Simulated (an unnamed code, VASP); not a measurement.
**HfCl2: VASP beside the unnamed code**

```xyz
3
Lattice="1.6207 0.9357 6.7135 -1.6207 0.9357 6.7135 0.0000 -1.8714 6.7135" Properties=species:S:1:pos:R:3 pbc="T T T"
Hf    0.0000    0.0000   10.0703
Cl    0.0000    0.0000   14.9692
Cl    0.0000    0.0000    5.1713
```

Alike in both runs: functional PBE; dispersion D3(BJ); k mesh 18 × 18 × 18; occupations gaussian, width 0.1 eV; no spin polarisation.

The unnamed code relaxed the structure, and its values are those at the end. VASP's run is a single point on that final structure, the one shown.

|  | VASP | unnamed code |
| --- | --- | --- |
| version | VASP 6.6.1 | unnamed code |
| potentials or method | VASP PAW PBE potentials, release 64 (Hf_pv, Cl) | scalar-relativistic, plane waves, PAW |
| plane-wave cutoff (eV) | 520 | 420 |
| valence electrons in the cell | 24 | 40 |

|  | VASP | unnamed code | unnamed code less VASP |
| --- | --- | --- | --- |
| gap on the k mesh at the Fermi level (eV) | none | none | - |
| pressure (GPa) | -0.7 | 0.0 | +0.70 |
| rms of the force components (eV/Å) | 0.036 | 0.001 | -0.0348 |

A gap of «none» marks a metal or a gap that the smearing closes. VASP's potentials hold 24 valence electrons a cell and the unnamed code's 40, so a difference there can come from the potentials and not from the codes.

Spin-orbit coupling is off throughout.

Time and hardware:

- unnamed code: 173 s of wall time on 1 thread of an Intel Xeon Platinum 8488C (Sapphire Rapids), started by `dft run input.yaml --threads 1 --pin off --max-ram 2048MiB --backend cpu --events-out ev --progress --plain --runs-dir out`.

Each run was timed once on a shared host, so it is rough. The unnamed code's time covers its whole relaxation, of 5 steps. The unnamed code was a development build.
